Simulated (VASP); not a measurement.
# Be2Co (P6/mmm) in VASP: single point with PBE

Aim: the single point of Be2Co with PBE.

Everything below comes from runs of VASP 6.6.1. Logs are shortened: lines on timing, memory, paths and dates and some standing lists are left out, and cuts for length are marked.

## (1) The cell of the first run

Symmetry: P6/mmm, No. 191, hexagonal system. The conventional cell has a = 3.501 Å, b = 3.501 Å, c = 2.391 Å, α = 90.00°, β = 90.00°, γ = 120.00°. Within 2.7 Å of Be (site symmetry -6m2) lie 5 Be at 2.02 to 2.39 Å and 6 Co at 2.35 Å. Co (site symmetry 6/mmm) has 12 Be at 2.35 Å and 2 Co at 2.39 Å within 3.1 Å.

## (2) Single point, PBE

POSCAR

```
Be2Co
1.0
    3.5007457219      0.0000000000      0.0000000000
   -1.7503728610      3.0317347273      0.0000000000
    0.0000000000      0.0000000000      2.3907682497
Be Co
2 1
Direct
    0.3333333333      0.6666666667      0.5000000000
    0.6666666667      0.3333333333      0.5000000000
    0.0000000000      0.0000000000      0.0000000000
```

INCAR.step1

```
SYSTEM = Be2Co
PREC = Accurate ; ENCUT = 520
EDIFF = 1E-7 ; ISMEAR = 0
SIGMA = 0.1 ; LREAL = .FALSE.
LASPH = .TRUE. ; NELM = 80
ALGO = Fast ; ISIF = 2
LWAVE = .FALSE. ; LCHARG = .TRUE.
LMAXMIX = 4 ; GGA = PE
NBANDS = 14
```

KPOINTS.step1

```
Automatic mesh
0
G
  18 18 20
  0 0 0
```

INCAR.step2

```
SYSTEM = Be2Co
PREC = Accurate ; ENCUT = 520
EDIFF = 1E-7 ; ISMEAR = -5
SIGMA = 0.1 ; LREAL = .FALSE.
LASPH = .TRUE. ; NELM = 80
ALGO = Fast ; ISIF = 2
LWAVE = .FALSE. ; LCHARG = .FALSE.
LMAXMIX = 4 ; GGA = PE
LORBIT = 11 ; NEDOS = 1001
ICHARG = 11
```

KPOINTS.step2

```
Automatic mesh
0
G
  27 27 30
  0 0 0
```

Potentials or basis: VASP PAW PBE potentials, release 64 (Be, Co).

The run is started by

```sh
$ cat potpaw_PBE.64/Be/POTCAR potpaw_PBE.64/Co/POTCAR > POTCAR
$ cp INCAR.step1 INCAR
$ cp KPOINTS.step1 KPOINTS
$ mpirun -np 1 vasp_std > vasp.out
$ cp INCAR.step2 INCAR
$ cp KPOINTS.step2 KPOINTS
$ mpirun -np 1 vasp_std > vasp.out
```

OUTCAR:

```text
SYSTEM = Be2Co
   PREC = Accurate
   ENCUT = 520
   EDIFF = 1E-7
   ISMEAR = -5
   LREAL = .FALSE.
   LASPH = .TRUE.
   NELM = 80
   ISIF = 2
   GGA = PE
   LORBIT = 11
   ICHARG = 11

 ion  position               nearest neighbor table
   1  0.333  0.667  0.500-   2 2.02   2 2.02   2 2.02   3 2.35   3 2.35   3 2.35   3 2.35   3 2.35
                             3 2.35
   2  0.667  0.333  0.500-   1 2.02   1 2.02   1 2.02   3 2.35   3 2.35   3 2.35   3 2.35   3 2.35
                             3 2.35
   3  0.000  0.000  0.000-   1 2.35   2 2.35   1 2.35   2 2.35   1 2.35   1 2.35   2 2.35   2 2.35
                             2 2.35   2 2.35   1 2.35   1 2.35

  LATTYP: Found a hexagonal cell.
 ALAT       =     3.5007457219
 C/A-ratio  =     0.6829311351

  Lattice vectors:

 A1 = (   3.5007457219,   0.0000000000,   0.0000000000)
 A2 = (  -1.7503728610,   3.0317347273,   0.0000000000)
 A3 = (   0.0000000000,   0.0000000000,   2.3907682497)

Analysis of symmetry for initial positions (statically):
=====================================================================
 Subroutine PRICEL returns:
 Original cell was already a primitive cell.

 Routine SETGRP: Setting up the symmetry group for a
 hexagonal supercell.

 Subroutine GETGRP returns: Found 24 space group operations
 (whereof 24 operations were pure point group operations)
 out of a pool of 24 trial point group operations.

The static configuration has the point symmetry D_6h.

Analysis of symmetry for dynamics (positions and initial velocities):
=====================================================================
 Subroutine PRICEL returns:
 Original cell was already a primitive cell.

 Routine SETGRP: Setting up the symmetry group for a
 hexagonal supercell.

 Subroutine GETGRP returns: Found 24 space group operations
 (whereof 24 operations were pure point group operations)
 out of a pool of 24 trial point group operations.

The dynamic configuration has the point symmetry D_6h.

 Subroutine INISYM returns: Found 24 space group operations
 (whereof 24 operations are pure point group operations),
 and found     1 'primitive' translations

----------------------------------------------------------------------------------------

                                     Primitive cell

  volume of cell :      25.3740

  direct lattice vectors                    reciprocal lattice vectors
     3.500745722  0.000000000  0.000000000     0.285653423  0.164922081  0.000000000
    -1.750372861  3.031734727  0.000000000     0.000000000  0.329844162  0.000000000
     0.000000000  0.000000000  2.390768250     0.000000000  0.000000000  0.418275590

  length of vectors
     3.500745722  3.500745722  2.390768250     0.329844162  0.329844162  0.418275590

  position of ions in fractional coordinates (direct lattice)
     0.333333333  0.666666667  0.500000000
     0.666666667  0.333333333  0.500000000
     0.000000000  0.000000000  0.000000000

  ion indices of the primitive-cell ions
   primitive index   ion index
                 1           1
                 2           2
                 3           3

----------------------------------------------------------------------------------------

 KPOINTS: Automatic mesh

Automatic generation of k-mesh.
 Grid dimensions read from file:
 generate k-points for:   27   27   30

 Generating k-lattice:

  Cartesian coordinates                     Fractional coordinates (reciprocal lattice)
     0.010579756  0.006108225  0.000000000     0.037037037  0.000000000  0.000000000
     0.000000000  0.012216450  0.000000000     0.000000000  0.037037037  0.000000000
     0.000000000  0.000000000  0.013942520     0.000000000  0.000000000  0.033333333

  Length of vectors
     0.012216450  0.012216450  0.013942520

  Shift w.r.t. Gamma in fractional coordinates (k-lattice)
     0.000000000  0.000000000  0.000000000

 TETIRR: Found  22170 inequivalent tetrahedra from   131220

 Subroutine IBZKPT returns following result:
 ===========================================

 Found   1200 irreducible k-points:

 Following reciprocal coordinates:
            Coordinates               Weight
  0.000000  0.000000  0.000000      1.000000
  0.037037  0.000000  0.000000      6.000000
  0.074074  0.000000  0.000000      6.000000
  0.111111  0.000000  0.000000      6.000000
  0.148148  0.000000  0.000000      6.000000
  0.185185  0.000000  0.000000      6.000000
[... 16 lines left out ...]
  0.333333  0.037037  0.000000     12.000000
  0.370370  0.037037  0.000000     12.000000
 [... further k-points ...]
   k-points           NKPTS =   1200   k-points in BZ     NKDIM =   1200   number of bands    NBANDS=     10
   number of dos      NEDOS =   1001   number of ions     NIONS =      3
   total plane-waves  NPLWV =  14112
   dimension x,y,z NGX =    28 NGY =   28 NGZ =   18
   dimension x,y,z NGXF=    56 NGYF=   56 NGZF=   36
   ions per type =               2   1
   NGX,Y,Z   is equivalent  to a cutoff of  13.30, 13.30, 12.52 a.u.
   NGXF,Y,Z  is equivalent  to a cutoff of  26.59, 26.59, 25.03 a.u.
 SYSTEM =  Be2Co
   PREC   = accura    normal or accurate (medium, high low for compatibility)
   ISTART =      0    job   : 0-new  1-cont  2-samecut
   ICHARG =     11    charge: 1-file 2-atom 10-const
   ISPIN  =      1    spin polarized calculation?
   LNONCOLLINEAR =      F non collinear calculations
   LSORBIT =      F    spin-orbit coupling
   LASPH  =      T    aspherical Exc in radial PAW
   ENCUT  =  520.0 eV  38.22 Ry    6.18 a.u.   6.51  6.51  4.45*2*pi/ulx,y,z
   NELM   =     80;   NELMIN=  2; NELMDL=  0     # of ELM steps
   EDIFF  = 0.1E-06   stopping-criterion for ELM
   LREAL  =      F    real-space projection
   EDIFFG = 0.1E-05   stopping-criterion for IOM
   NSW    =      0    number of steps for IOM
   IBRION =     -1    ionic relax: 0-MD 1-quasi-New 2-CG
   NFREE  =      0    steps in history (QN), initial steepest desc. (CG)
   ISIF   =      2    stress and relaxation
   ISYM   =      2    0-nonsym 1-usesym 2-fastsym
   POTIM  = 0.5000    time-step for ionic-motion
   TEBEG  =    0.0;   TEEND  =   0.0 temperature during run
   PSTRESS=    0.0 pullay stress
   NELECT =      13.0000    total number of electrons
   NUPDOWN=      -1.0000    fix difference up-down
   EMIN   =  10.00;   EMAX   =-10.00  energy-range for DOS
   EFERMI =   0.00;   METHOD = LEGACY
   ISMEAR =    -5;   SIGMA  =   0.10  broadening in eV -4-tet -1-fermi 0-gaus
   EFERMI_NEDOS =   21; number of points for ismear=-14 and -15
   IALGO  =     68    algorithm
   IMIX   =      4    mixing-type and parameters
     AMIX     =   0.40;   BMIX     =  1.00
     AMIX_MAG =   1.60;   BMIX_MAG =  1.00
  volume/ion in A,a.u.               =       8.46        57.08
  Fermi-wavevector in a.u.,A,eV,Ry     =   1.309965  2.475474 23.347693  1.716007
  Thomas-Fermi vector in A             =   2.440527
   LORBIT       =     11    0 simple, 1 ext, 2 COOP (PROOUT), +10 PAW based schemes
   GGA     = PE    functional components
   LHFCALC =     F    Hartree Fock is set to
   AEXX    =    0.0000 exact exchange contribution
   IVDW    =     0    specifies the selected vdW correction
   LEPSILON=     F    determine dielectric tensor
   LRPA    =     F    only Hartree local field effects (RPA)
 non-spin polarized calculation
 RMM-DIIS sequential band-by-band and
 Fermi weights with tetrahedron method with Bloechl corrections
  energy-cutoff  :      520.00
  volume of cell :       25.37
 maximum number of plane-waves:       716
 NGX is ok and might be reduce to    28

 number of electron      12.9999999 magnetization

 Free energy of the ion-electron system (eV)
  ---------------------------------------------------
  ext. energy  EPLUGINS =         0.00000000
  ---------------------------------------------------
  free energy    TOTEN  =       -15.36910593 eV

  energy without entropy =      -15.36910593  energy(sigma->0) =      -15.36910593

 E-fermi :   8.1446     XC(G=0): -11.9485

 val. band max:        8.1442384912   @ k =   0.2963   0.2963   0.2667
 cond. band min:       8.1270778494   @ k =   0.1481   0.1481   0.0000
 fundamental gap:     -0.0171606417
 Fermi energy:         8.1445879305

 k-point     1 :       0.0000    0.0000    0.0000
  band No.  band energies     occupation
      1      -1.8126      2.00000
      2       5.0157      2.00000
      3       5.0157      2.00000
      4       5.3527      2.00000
      5       7.9413      2.00000
      6       7.9413      2.00000
      7      12.0786      0.00000
      8      12.0787      0.00000
      9      12.4314      0.00000
     10      12.4314      0.00000

 k-point     2 :       0.0370    0.0000    0.0000
  band No.  band energies     occupation
      1      -1.7936      2.00000
      2       4.9975      2.00000
      3       5.0242      2.00000
      4       5.3513      2.00000
      5       7.9380      2.00000
      6       7.9409      2.00000
      7      11.6054      0.00000
      8      11.6464      0.00000
      9      12.8547      0.00000
     10      12.8953      0.00000

 k-point     3 :       0.0741    0.0000    0.0000
  band No.  band energies     occupation
      1      -1.7366      2.00000
      2       4.9422      2.00000
      3       5.0498      2.00000
      4       5.3474      2.00000
      5       7.9282      2.00000
      6       7.9395      2.00000
      7      10.9744      0.00000
      8      11.1067      0.00000
      9      13.3316      0.00000
     10      13.5300      0.00000
[... 248 lines left out ...]
 k-point    23 :       0.3333    0.0370    0.0000
  band No.  band energies     occupation
      1      -0.1511      2.00000
      2       3.1696      2.00000
      3       5.2028      2.00000
      4       5.8002      2.00000
      5       7.3950      2.00000
      6       7.7574      2.00000
      7       7.9121      2.00000
      8       7.9127      2.19715
      9      14.5245      0.00000
     10      19.1514      0.00000

 k-point    24 :       0.3704    0.0370    0.0000
  band No.  band energies     occupation
      1       0.1891      2.00000
      2       2.7696      2.00000
      3       5.1855      2.00000
      4       5.9529      2.00000
      5       7.2121      2.00000
      6       7.6142      2.00000
      7       7.7395      2.00000
      8       7.9090      2.00076
      9      14.5468      0.00000
     10      20.0237      0.00000

 [... further k-points ...]

------------------------ aborting loop because EDIFF is reached ----------------------------------------

  FORCE on cell =-STRESS in cart. coord.  units (eV):
  Direction    XX          YY          ZZ          XY          YZ          ZX
  --------------------------------------------------------------------------------------
  -------------------------------------------------------------------------------------
  Total        0.0434188      0.0434188      0.0405318     -0.0000000      0.0000000      0.0000000
  in kB        2.7415668      2.7415668      2.5592754     -0.0000000      0.0000000      0.0000000
  external PRESSURE =       2.6808030 kB  Pullay stress =       0.0000000 kB

 VOLUME and BASIS-vectors are now :
 -----------------------------------------------------------------------------
  energy-cutoff  :      520.00
  volume of cell :       25.37
      direct lattice vectors                 reciprocal lattice vectors
     3.500745722  0.000000000  0.000000000     0.285653423  0.164922081  0.000000000
    -1.750372861  3.031734727  0.000000000     0.000000000  0.329844162  0.000000000
     0.000000000  0.000000000  2.390768250     0.000000000  0.000000000  0.418275590

 POSITION                                       TOTAL-FORCE (eV/Angst)
 -----------------------------------------------------------------------------------
     -0.00000      2.02116      1.19538         0.000000      0.000000      0.000000
      1.75037      1.01058      1.19538        -0.000000     -0.000000      0.000000
      0.00000      0.00000      0.00000        -0.000000      0.000000      0.000000
 -----------------------------------------------------------------------------------
    total drift:                               -0.000000      0.000000      0.000000

  FREE ENERGIE OF THE ION-ELECTRON SYSTEM (eV)
  ---------------------------------------------------
  free  energy   TOTEN  =       -15.3691059324 eV

  energy  without entropy=      -15.3691059324  energy(sigma->0) =      -15.36910593

 total charge

# of ion       s       p       d       tot
------------------------------------------
    1        0.458   0.743   0.000   1.201
    2        0.458   0.743   0.000   1.201
    3        0.478   0.593   7.409   8.480
--------------------------------------------------
tot          1.393   2.079   7.409  10.881
```

Wall time 11 min (1 thread of Intel Xeon 8259CL, shared host); peak memory 0.5 GiB.

What came out:

```
Valence electrons inside the program's atomic spheres : Be 1.20; Co 8.48
```

Caveat: the run has no spin polarisation. Spin polarisation is off, so any magnetic state and its effect on volume and gap are missing.
